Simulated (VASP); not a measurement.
A run of VASP 6.6.1 is set up as follows.

POSCAR

```
InSb
1.0
    0.1392282901      3.2875607869      3.2875607869
    3.2875607869      0.1392282901      3.2875607869
    3.2875607869      3.2875607869      0.1392282901
In Sb
1 1
Direct
    0.0035893820      0.0035893820      0.0035893820
    0.2464106180      0.2464106180      0.2464106180
```

INCAR.step1

```
PREC = Accurate
ENCUT = 520
EDIFF = 1E-5
ISMEAR = -1
SIGMA = 0.02
LREAL = F
LASPH = T
NELM = 60
ALGO = Normal
ISIF = 2
LWAVE = T
LCHARG = F
NBANDS = 16
GGA = PE
```

INCAR.step2

```
PREC = Accurate
ENCUT = 520
EDIFF = 1E-7
ISMEAR = -1
SIGMA = 0.02
LREAL = F
LASPH = T
NELM = 60
ALGO = Normal
ISIF = 2
LWAVE = F
LCHARG = F
GGA = PE
LHFCALC = T
HFSCREEN = 0.2079
PRECFOCK = Normal
NBANDS = 16
ISTART = 1
```

Contents of KPOINTS:

```
Automatic mesh
0
Gamma
  4 4 4
```

Potentials or basis: VASP PAW PBE potentials, release 64 (In_d, Sb).

Command:

```console
$ cat potpaw_PBE.64/In_d/POTCAR potpaw_PBE.64/Sb/POTCAR > POTCAR
$ cp INCAR.step1 INCAR
$ mpirun -np 1 vasp_std > vasp.out
$ cp INCAR.step2 INCAR
$ mpirun -np 1 vasp_std > vasp.out
```

**Question.** What does it give for the largest force?

**Answer.** 0.055 eV/Å.

**Question.** Predict the pressure.

**Answer.** 2.3 GPa.

Forces in eV/Å, atoms in the order of the input:
```
In  -0.032 -0.032 -0.032
Sb   0.032  0.032  0.032
```

Caveat: the k points lie up to 0.43 Å⁻¹ apart; the cell differs from its parent crystal (epitaxial 111 strain -4.0%); the PAW data sets were made with another functional, which shifts forces and pressure a little.

The HSE06 single point behind this (2 atoms in its input) took 17 min of wall time on one MPI rank of Intel Xeon 6975P-C (Granite Rapids). The host was shared with other jobs.
